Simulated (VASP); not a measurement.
# Na (Im-3m) in VASP: a series of runs

Na is run at these levels: PBE, LDA; tasks: equation of state, elastic constants.

Program: VASP 6.6.1. These are calculated values, not measurements. Logs are shortened: lines on timing, memory, paths and dates and some standing lists are left out, and cuts for length are marked.

## 1. The cell of the first run

The structure is cubic, space group Im-3m (No. 229). Conventional cell: a = 4.282 Å, b = 4.282 Å, c = 4.282 Å, α = 90.00°, β = 90.00°, γ = 90.00°. Na (site symmetry m-3m) has 14 Na at 3.71 to 4.28 Å within 4.9 Å.

## 2. Equation of state, PBE

POSCAR.step1

```
Na
1.0
   -2.0747405640      2.0747405640      2.0747405640
    2.0747405640     -2.0747405640      2.0747405640
    2.0747405640      2.0747405640     -2.0747405640
Na
1
Direct
    0.0000000000      0.0000000000      0.0000000000
```

POSCAR.step2

```
Na
1.0
   -2.0972938588      2.0972938588      2.0972938588
    2.0972938588     -2.0972938588      2.0972938588
    2.0972938588      2.0972938588     -2.0972938588
Na
1
Direct
    0.0000000000      0.0000000000      0.0000000000
```

POSCAR.step3

```
Na
1.0
   -2.1193722587      2.1193722587      2.1193722587
    2.1193722587     -2.1193722587      2.1193722587
    2.1193722587      2.1193722587     -2.1193722587
Na
1
Direct
    0.0000000000      0.0000000000      0.0000000000
```

POSCAR.step4

```
Na
1.0
   -2.1410000000      2.1410000000      2.1410000000
    2.1410000000     -2.1410000000      2.1410000000
    2.1410000000      2.1410000000     -2.1410000000
Na
1
Direct
    0.0000000000      0.0000000000      0.0000000000
```

POSCAR.step5

```
Na
1.0
   -2.1621993985      2.1621993985      2.1621993985
    2.1621993985     -2.1621993985      2.1621993985
    2.1621993985      2.1621993985     -2.1621993985
Na
1
Direct
    0.0000000000      0.0000000000      0.0000000000
```

POSCAR.step6

```
Na
1.0
   -2.1829910528      2.1829910528      2.1829910528
    2.1829910528     -2.1829910528      2.1829910528
    2.1829910528      2.1829910528     -2.1829910528
Na
1
Direct
    0.0000000000      0.0000000000      0.0000000000
```

POSCAR.step7

```
Na
1.0
   -2.2033940209      2.2033940209      2.2033940209
    2.2033940209     -2.2033940209      2.2033940209
    2.2033940209      2.2033940209     -2.2033940209
Na
1
Direct
    0.0000000000      0.0000000000      0.0000000000
```

INCAR

```
SYSTEM = Na
GGA      = PE             ! functional
ISMEAR   = 1              ! smearing method
SIGMA    = 0.1            ! smearing width, eV
LWAVE    = .FALSE.        ! write WAVECAR
LCHARG   = .FALSE.        ! write CHGCAR
ISIF     = 2              ! what is computed and relaxed
NSW      = 0              ! ionic steps
ENCUT    = 600            ! plane-wave cutoff, eV
PREC     = Accurate       ! precision mode
LASPH    = .TRUE.         ! aspherical terms in the spheres
LREAL    = .FALSE.        ! projectors in reciprocal space
ALGO     = Normal         ! electronic algorithm
EDIFF    = 1E-7           ! SCF threshold, eV
NELM     = 120            ! most SCF steps
GGA_COMPAT= .FALSE.
```

KPOINTS

```
k-points
0
Gamma
  11 11 11
```

Potentials or basis: VASP PAW PBE potentials, release 64 (Na_sv_GW).

The run is started by

```sh
$ cat potpaw_PBE.64/Na_sv_GW/POTCAR > POTCAR
$ cp POSCAR.step1 POSCAR
$ mpirun -np 1 vasp_std > vasp.out
$ cp POSCAR.step2 POSCAR
$ mpirun -np 1 vasp_std > vasp.out
$ cp POSCAR.step3 POSCAR
$ mpirun -np 1 vasp_std > vasp.out
$ cp POSCAR.step4 POSCAR
$ mpirun -np 1 vasp_std > vasp.out
$ cp POSCAR.step5 POSCAR
$ mpirun -np 1 vasp_std > vasp.out
$ cp POSCAR.step6 POSCAR
$ mpirun -np 1 vasp_std > vasp.out
$ cp POSCAR.step7 POSCAR
$ mpirun -np 1 vasp_std > vasp.out
```

OUTCAR:

```text
SYSTEM = Na
   GGA = PE
   ISMEAR = 1
   ISIF = 2
   NSW = 0
   ENCUT = 600
   PREC = Accurate
   LASPH = .TRUE.
   LREAL = .FALSE.
   EDIFF = 1E-7
   NELM = 120

 Found     56 irreducible k-points:

 Following reciprocal coordinates:
            Coordinates               Weight
  0.000000  0.000000  0.000000      1.000000
  0.090909  0.000000  0.000000     12.000000
  0.181818  0.000000  0.000000     12.000000
  0.272727  0.000000  0.000000     12.000000
  0.363636  0.000000  0.000000     12.000000
  0.454545  0.000000  0.000000     12.000000
   k-points           NKPTS =     56   k-points in BZ     NKDIM =     56   number of bands    NBANDS=      8
   number of dos      NEDOS =    301   number of ions     NIONS =      1
   total plane-waves  NPLWV =  27000
   dimension x,y,z NGX =    30 NGY =   30 NGZ =   30
   dimension x,y,z NGXF=    60 NGYF=   60 NGZF=   60
   ions per type =               1
   NGX,Y,Z   is equivalent  to a cutoff of  13.07, 13.07, 13.07 a.u.
   NGXF,Y,Z  is equivalent  to a cutoff of  26.14, 26.14, 26.14 a.u.
 SYSTEM =  Na
   PREC   = accura    normal or accurate (medium, high low for compatibility)
   ISTART =      0    job   : 0-new  1-cont  2-samecut
   ICHARG =      2    charge: 1-file 2-atom 10-const
   ISPIN  =      1    spin polarized calculation?
   LNONCOLLINEAR =      F non collinear calculations
   LSORBIT =      F    spin-orbit coupling
   LASPH  =      T    aspherical Exc in radial PAW
   ENCUT  =  600.0 eV  44.10 Ry    6.64 a.u.   7.62  7.62  7.62*2*pi/ulx,y,z
   NELM   =    120;   NELMIN=  2; NELMDL=  0     # of ELM steps
   EDIFF  = 0.1E-06   stopping-criterion for ELM
   LREAL  =      F    real-space projection
   EDIFFG = 0.1E-05   stopping-criterion for IOM
   NSW    =      0    number of steps for IOM
   IBRION =     -1    ionic relax: 0-MD 1-quasi-New 2-CG
   NFREE  =      0    steps in history (QN), initial steepest desc. (CG)
   ISIF   =      2    stress and relaxation
   ISYM   =      2    0-nonsym 1-usesym 2-fastsym
   POTIM  = 0.5000    time-step for ionic-motion
   TEBEG  =    0.0;   TEEND  =   0.0 temperature during run

   SCALEE = 1.0000    scale energy and forces
   PSTRESS=    0.0 pullay stress
   NELECT =       9.0000    total number of electrons
   NUPDOWN=      -1.0000    fix difference up-down
   EMIN   =  10.00;   EMAX   =-10.00  energy-range for DOS
   EFERMI =   0.00;   METHOD = LEGACY
   ISMEAR =     1;   SIGMA  =   0.10  broadening in eV -4-tet -1-fermi 0-gaus
   EFERMI_NEDOS =   21; number of points for ismear=-14 and -15
   IALGO  =     38    algorithm
   IMIX   =      4    mixing-type and parameters
     AMIX     =   0.40;   BMIX     =  1.00
     AMIX_MAG =   1.60;   BMIX_MAG =  1.00
  volume/ion in A,a.u.               =      42.79       288.76
  Fermi-wavevector in a.u.,A,eV,Ry     =   0.973592  1.839821 12.896700  0.947881
  Thomas-Fermi vector in A             =   2.103983
   LORBIT       =      0    0 simple, 1 ext, 2 COOP (PROOUT), +10 PAW based schemes
   GGA     = PE    functional components
   LHFCALC =     F    Hartree Fock is set to
   AEXX    =    0.0000 exact exchange contribution
   IVDW    =     0    specifies the selected vdW correction
   LEPSILON=     F    determine dielectric tensor
   LRPA    =     F    only Hartree local field effects (RPA)

   CSHIFT  =0.1000    complex shift for real part using Kramers Kronig

   OMEGAMAX=  -1.0    maximum frequency
 non-spin polarized calculation
 Methfessel and Paxton  Order N= 1 SIGMA  =   0.10
  energy-cutoff  :      600.00
  volume of cell :       42.79
 maximum number of plane-waves:      1453
   NGX = 15   NGY = 15   NGZ = 15

 number of electron       8.9999999 magnetization

 Free energy of the ion-electron system (eV)
  ---------------------------------------------------
  ext. energy  EPLUGINS =         0.00000000
  ---------------------------------------------------
  free energy    TOTEN  =        -3.38579224 eV

  energy without entropy =       -3.38554018  energy(sigma->0) =       -3.38570822

 E-fermi :  -0.0830     XC(G=0):  -6.2314

 val. band max:       -0.1216544533   @ k =  -0.3636   0.4545   0.0909
 cond. band min:       0.0031281767   @ k =   0.1818   0.1818   0.1818
 fundamental gap:      0.1247826300
 Fermi energy:        -0.0829850563

 k-point     1 :       0.0000    0.0000    0.0000
  band No.  band energies     occupation
      1     -53.1947      2.00000
      2     -25.1136      2.00000
      3     -25.1136      2.00000
      4     -25.1136      2.00000
      5      -3.0769      2.00000
      6      10.7412      0.00000
      7      10.7412      0.00000
      8      10.7412      0.00000

 k-point     2 :       0.0909    0.0000    0.0000
  band No.  band energies     occupation
      1     -53.1947      2.00000
      2     -25.1154      2.00000
      3     -25.1143      2.00000
      4     -25.1137      2.00000
      5      -2.9453      2.00000
      6       9.1371      0.00000
      7      10.0034      0.00000
      8      10.1626      0.00000

 k-point     3 :       0.1818    0.0000    0.0000
  band No.  band energies     occupation
      1     -53.1945      2.00000
      2     -25.1196      2.00000
      3     -25.1158      2.00000
      4     -25.1137      2.00000
      5      -2.5524      2.00000
      6       6.9568      0.00000
      7       9.0605      0.00000
      8       9.3880      0.00000

 k-point     4 :       0.2727    0.0000    0.0000
  band No.  band energies     occupation
      1     -53.1941      2.00000
      2     -25.1253      2.00000
      3     -25.1177      2.00000
      4     -25.1136      2.00000
      5      -1.9031      2.00000
      6       4.9397      0.00000
      7       8.3205      0.00000
      8       8.7773      0.00000

 k-point     5 :       0.3636    0.0000    0.0000
  band No.  band energies     occupation
      1     -53.1939      2.00000
      2     -25.1308      2.00000
      3     -25.1196      2.00000
      4     -25.1136      2.00000
      5      -1.0054      2.00000
      6       3.1270      0.00000
      7       7.8210      0.00000
      8       8.3662      0.00000

 k-point     6 :       0.4545    0.0000    0.0000
  band No.  band energies     occupation
      1     -53.1936      2.00000
      2     -25.1338      2.00000
      3     -25.1206      2.00000
      4     -25.1135      2.00000
      5       0.1229     -0.01316
      6       1.5410     -0.00000
      7       7.5702      0.00000
      8       8.1604      0.00000

 [... further k-points ...]

------------------------ aborting loop because EDIFF is reached ----------------------------------------

  FORCE on cell =-STRESS in cart. coord.  units (eV):
  Direction    XX          YY          ZZ          XY          YZ          ZX
  --------------------------------------------------------------------------------------
  -------------------------------------------------------------------------------------
  Total       -0.3371606     -0.3371606     -0.3371606     -0.0000000      0.0000000     -0.0000000
  in kB      -12.6244042    -12.6244042    -12.6244042     -0.0000000      0.0000000     -0.0000000
  external PRESSURE =     -12.6244042 kB  Pullay stress =       0.0000000 kB

 VOLUME and BASIS-vectors are now :
 -----------------------------------------------------------------------------
  energy-cutoff  :      600.00
  volume of cell :       42.79
      direct lattice vectors                 reciprocal lattice vectors
    -2.203394021  2.203394021  2.203394021     0.000000000  0.226922645  0.226922645
     2.203394021 -2.203394021  2.203394021     0.226922645  0.000000000  0.226922645
     2.203394021  2.203394021 -2.203394021     0.226922645  0.226922645  0.000000000

 POSITION                                       TOTAL-FORCE (eV/Angst)
 -----------------------------------------------------------------------------------
      0.00000      0.00000      0.00000         0.000000      0.000000      0.000000
 -----------------------------------------------------------------------------------
    total drift:                               -0.000000     -0.000000      0.000000

  FREE ENERGIE OF THE ION-ELECTRON SYSTEM (eV)
  ---------------------------------------------------
  free  energy   TOTEN  =        -3.3857922381 eV

  energy  without entropy=       -3.3855401792  energy(sigma->0) =       -3.38570822
```

Run time: 61 s. Hardware: 1 thread of Intel Xeon 6975P-C (Granite Rapids), shared host; peak memory 0.17 GiB.

Results:

| Property | Result |
| --- | --- |
| Equilibrium volume | 37.11 Å³/atom |
| Bulk modulus | 7.7 GPa |
| Pressure derivative of the bulk modulus | 3.3 (rough: it moves with the points fitted) |

Energy against volume, from the lowest point:
| volume (Å³/atom) | energy (meV/atom) |
| --- | --- |
| 35.723 | 1.30 |
| 36.901 | 0.00 |
| 38.079 | 0.57 |
| 39.256 | 2.79 |
| 40.434 | 6.24 |
| 41.612 | 11.07 |
| 42.789 | 16.89 |

## 3. Elastic constants, LDA

INCAR

```
  PREC = Accurate
  ENCUT = 500
  EDIFF = 1E-8
  ISMEAR = 0
  SIGMA = 0.025
  LREAL = False
  LASPH = True
  NELM = 120
  ALGO = Normal
  ISIF = 3
  LWAVE = False
  LCHARG = True
  GGA = CA
  IBRION = 6
  NFREE = 2
  POTIM = 0.015
  NSW = 1
  GGA_COMPAT = False
```

KPOINTS

```
Automatic mesh
0
Gamma
  7 7 7
```

POSCAR

```
Na
1.0
   -2.1410000000      2.1410000000      2.1410000000
    2.1410000000     -2.1410000000      2.1410000000
    2.1410000000      2.1410000000     -2.1410000000
Na
1
Direct
    0.0000000000      0.0000000000      0.0000000000
```

Potentials or basis: VASP PAW LDA potentials, release 64 (Na_pv).

The run is started by

```sh
$ cat potpaw_LDA.64/Na_pv/POTCAR > POTCAR
$ mpirun -np 1 vasp_std > vasp.out
```

Run time: 67 s. Hardware: 1 thread of AMD EPYC 9R45 (Zen 5), shared host; peak memory 0.13 GiB.

It converged, with:

| Property | Result |
| --- | --- |
| Elastic constants C11, C12, C44 | -9, 12, -3 GPa |
| Voigt bulk modulus | 5 GPa |

Elastic tensor in Voigt notation (GPa, in the Cartesian axes of the cell as first typed):
```
-9 12 12  0  0  0
12 -9 12  0  0  0
12 12 -9  0  0  0
 0  0  0 -3  0  0
 0  0  0  0 -3  0
 0  0  0  0  0 -3
```

Clamped-ion elastic tensor (GPa):
```
-9 12 12  0  0  0
12 -9 12  0  0  0
12 12 -9  0  0  0
 0  0  0 -3  0  0
 0  0  0  0 -3  0
 0  0  0  0  0 -3
```

Pressure term: the cell is under a tension of 1.1 GPa (a pressure of −1.1 GPa), the mean of the first three numbers on OUTCAR's first "in kB" line. That line isn't among those quoted here. By the convention of its IBRION = 6 tables, VASP leaves the pressure out of the nine constants of the upper-left block (C11, C12, …, C33). The slopes of stress against strain, which give the moduli and decide stability, include it. So 1.1 GPa was taken from those nine, and the others, such as C44, are unchanged. That makes C11 −9 GPa in place of −8, and the Voigt bulk modulus 5 GPa in place of 6.

Caveat: the cell is under stress, which shifts elastic constants; the elastic tensor has a negative eigenvalue, so either the cell is unstable as it stands or the mesh is too thin.
